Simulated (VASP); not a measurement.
# OsSe in VASP: a series of runs, part 2 of 2

VASP 6.6.1.

**3. Single point, PBE, collinear spin**

This run uses another cell than the first one, of 20.90 Å³/atom.

INCAR

```
ALGO     = Normal         # electronic algorithm
EDIFF    = 1E-6           # SCF threshold, eV
ENCUT    = 520            # plane-wave cutoff, eV
GGA      = PE             # functional
ISIF     = 2              # what is computed and relaxed
ISMEAR   = 0              # smearing method
ISPIN    = 2              # spin polarisation
LASPH    = T              # aspherical terms in the spheres
LCHARG   = F              # write CHGCAR
LMAXMIX  = 4              # l up to which the mixer works
LORBIT   = 11             # projections on sites
LREAL    = F              # projectors in reciprocal space
LWAVE    = F              # write WAVECAR
MAGMOM   = 0.05 0         # initial moments
NBANDS   = 18             # bands
NELM     = 150            # most SCF steps
PREC     = Accurate       # precision mode
SIGMA    = 0.05           # smearing width, eV
```

KPOINTS

```
k-points
0
Gamma
  10 10 10
```

POSCAR

```
OsSe
1.0
    0.0000000000      2.7959617829      2.7959617829
    2.7546421506      0.0413196323      2.7546421506
    2.7546421506      2.7546421506      0.0413196323
Os Se
1 1
Direct
    0.0000000000      0.0000000000      0.0000000000
    0.2500000000      0.2500000000      0.2500000000
```

Potentials or basis: VASP PAW PBE potentials, release 64 (Os, Se).

Launch:

```bash
cat potpaw_PBE.64/Os/POTCAR potpaw_PBE.64/Se/POTCAR > POTCAR
mpirun -np 1 vasp_std > vasp.out
```

Run time: 2.6 min. Hardware: 1 thread of AMD EPYC 7R13 (Zen 3), shared host; peak memory 0.31 GiB.

Results (log left out):

| Item | Value |
| --- | --- |
| Free energy | -13.3940 eV |
| Pressure | 0.9 GPa |
| Largest force | 0.464 eV/Å |
| Band gap on the k mesh | zero (filled and empty bands overlap) |
| Net moment | 0.00 μB per cell |
| Valence electrons inside the program's atomic spheres | Os 7.29; Se 3.93 |

Forces in eV/Å, atoms in the order of the input:
```
Os   0.464  0.000  0.000
Se  -0.464  0.000  0.000
```

Stress tensor (GPa, compression positive):
```
 0.98  0.00  0.00
 0.00  0.79 -2.34
 0.00 -2.34  0.79
```

Levels at points of the mesh, in eV from the Fermi level:
Spin up:
| k point | band 5 | band 6 | band 7 | band 8 | band 9 | band 10 |
| --- | --- | --- | --- | --- | --- | --- |
| (0.00, 0.00, 0.00) | -1.85 | -1.84 | 0.84 | 3.85 | 3.89 | 3.94 |
| (0.50, 0.00, 0.00) | -1.57 | -1.52 | -1.39 | 1.58 | 1.73 | 3.30 |
| (0.00, 0.50, 0.00) | -1.54 | -1.51 | -1.43 | 1.43 | 1.57 | 3.16 |
| (0.50, 0.50, 0.00) | -2.49 | -1.55 | -1.11 | -0.39 | -0.38 | 5.73 |
| (0.00, 0.50, 0.50) | -2.49 | -1.55 | -1.10 | -0.52 | -0.23 | 5.66 |
Spin down:
| k point | band 5 | band 6 | band 7 | band 8 | band 9 | band 10 |
| --- | --- | --- | --- | --- | --- | --- |
| (0.00, 0.00, 0.00) | -1.85 | -1.84 | 0.85 | 3.85 | 3.89 | 3.94 |
| (0.50, 0.00, 0.00) | -1.57 | -1.52 | -1.39 | 1.58 | 1.73 | 3.30 |
| (0.00, 0.50, 0.00) | -1.54 | -1.51 | -1.43 | 1.43 | 1.57 | 3.16 |
| (0.50, 0.50, 0.00) | -2.49 | -1.55 | -1.11 | -0.39 | -0.38 | 5.73 |
| (0.00, 0.50, 0.50) | -2.49 | -1.55 | -1.10 | -0.52 | -0.23 | 5.66 |

Caveat: spin-orbit coupling is left out, which moves the levels of the heavy elements.

**4. Single point, PBE, collinear spin (atom 1 (Os) moved 0.08 Å along x)**

INCAR

```
SYSTEM = OsSe
PREC = Accurate ; ENCUT = 520
EDIFF = 1E-7 ; ISMEAR = 0
SIGMA = 0.05 ; LREAL = .False.
LASPH = .True. ; NELM = 150
ALGO = Normal ; ISIF = 2
LWAVE = .False. ; LCHARG = .True.
ISPIN = 2 ; MAGMOM = 0.05 0
LORBIT = 11 ; LMAXMIX = 4
GGA = PE ; LELF = .True.
LVHAR = .True. ; NBANDS = 18
```

KPOINTS

```
Automatic mesh
0
Gamma
  10 10 10
  0 0 0
```

POSCAR

```
OsSe
1.0
    0.0000000000      2.7546421506      2.7546421506
    2.7546421506      0.0000000000      2.7546421506
    2.7546421506      2.7546421506      0.0000000000
Os Se
1 1
Direct
   -0.0145209424      0.0145209424      0.0145209424
    0.2500000000      0.2500000000      0.2500000000
```

Potentials or basis: VASP PAW PBE potentials, release 64 (Os, Se).

Launch:

```bash
cat potpaw_PBE.64/Os/POTCAR potpaw_PBE.64/Se/POTCAR > POTCAR
mpirun -np 1 vasp_std > vasp.out
```

OUTCAR:

```text
SYSTEM = OsSe
   PREC = Accurate
   ENCUT = 520
   EDIFF = 1E-7
   ISMEAR = 0
   LREAL = .False.
   LASPH = .True.
   NELM = 150
   ISIF = 2
   ISPIN = 2
   LORBIT = 11
   GGA = PE

 ion  position               nearest neighbor table
   1  0.985  0.015  0.015-   2 2.34   2 2.34   2 2.43   2 2.43
   2  0.250  0.250  0.250-   1 2.34   1 2.34   1 2.43   1 2.43

  LATTYP: Found a face centered cubic cell.
 ALAT       =     5.5092843012

  Lattice vectors:

 A1 = (   0.0000000000,   2.7546421506,   2.7546421506)
 A2 = (   2.7546421506,   0.0000000000,   2.7546421506)
 A3 = (   2.7546421506,   2.7546421506,   0.0000000000)

[... 1224 lines left out ...]
 VOLUME and BASIS-vectors are now :
 -----------------------------------------------------------------------------
  energy-cutoff  :      520.00
  volume of cell :       41.80
      direct lattice vectors                 reciprocal lattice vectors
     0.000000000  2.754642151  2.754642151    -0.181511780  0.181511780  0.181511780
     2.754642151  0.000000000  2.754642151     0.181511780 -0.181511780  0.181511780
     2.754642151  2.754642151  0.000000000     0.181511780  0.181511780 -0.181511780

 POSITION                                       TOTAL-FORCE (eV/Angst)
 -----------------------------------------------------------------------------------
      0.08000      2.75464      2.75464        -1.217757      0.000000      0.000000
      1.37732      1.37732      1.37732         1.217757      0.000000      0.000000
 -----------------------------------------------------------------------------------
    total drift:                               -0.000001      0.000000      0.000000

  FREE ENERGIE OF THE ION-ELECTRON SYSTEM (eV)
  ---------------------------------------------------
  free  energy   TOTEN  =       -13.3540118282 eV

  energy  without entropy=      -13.3511904430  energy(sigma->0) =      -13.35260114

 total charge

# of ion       s       p       d       tot
------------------------------------------
    1        0.588   0.462   6.243   7.293
    2        1.421   2.321   0.193   3.935
--------------------------------------------------
tot          2.009   2.783   6.436  11.228

 magnetization (x)

# of ion       s       p       d       tot
------------------------------------------
    1        0.000   0.000   0.000   0.000
    2        0.000  -0.000   0.000  -0.000
--------------------------------------------------
tot          0.000   0.000   0.000   0.000
```

It took 2.8 min on 1 thread of AMD EPYC 7R13 (Zen 3), shared host; peak memory 0.31 GiB.

What came out:

```yaml
Free_energy: -13.3540 eV
Pressure: 1.2 GPa
Largest_force: 1.218 eV/Å
Band_gap_on_the_k_mesh: zero (filled and empty bands overlap)
Net_moment: 0.00 μB per cell
Valence_electrons_inside_the_program's_atomic_spheres: Os 7.29; Se 3.94
```

Forces in eV/Å, atoms in the order of the input:
```
Os  -1.218  0.000  0.000
Se   1.218  0.000  0.000
```

Stress tensor (GPa, compression positive):
```
1.13 0.00 0.00
0.00 1.30 4.79
0.00 4.79 1.30
```

Caveat: the cell differs from its parent crystal (atom 1 (Os) moved 0.08 Å along x); spin-orbit coupling is left out, which moves the levels of the heavy elements; forces of over 1 eV/Å act on the atoms, so gaps and moduli don't describe the material at rest.

**5. Summary**

```tsv
cell	gap on the mesh (eV)	pressure (GPa)	moment (μB)	largest force (eV/Å)
a = 3.857, b = 3.857, c = 3.896 Å, angles 59.7, 59.7, 60.7°, 2 atoms, atomic positions A	none	3.7	0.00	-
a = 3.954, b = 3.896, c = 3.896 Å, angles 59.0, 59.5, 59.5°, 2 atoms, atomic positions A	none	0.9	0.00	0.46
a = 3.896 Å, angles 60.0°, 2 atoms, atomic positions B	none	1.2	0.00	1.22
```

Alike in all rows: task single point; level PBE; potentials or basis VASP PAW PBE potentials, release 64 (Os, Se); spin collinear; k mesh 10 × 10 × 10; cutoff (eV) 520; smearing gaussian 0.05 eV.

Caveats: spin-orbit coupling is left out, which moves the levels of the heavy elements; the cell stands under pressure (at least some runs); forces of over 1 eV/Å act on the atoms, so gaps and moduli don't describe the material at rest (at least some runs).

Absolute energies hang on the potentials; compare differences alone.
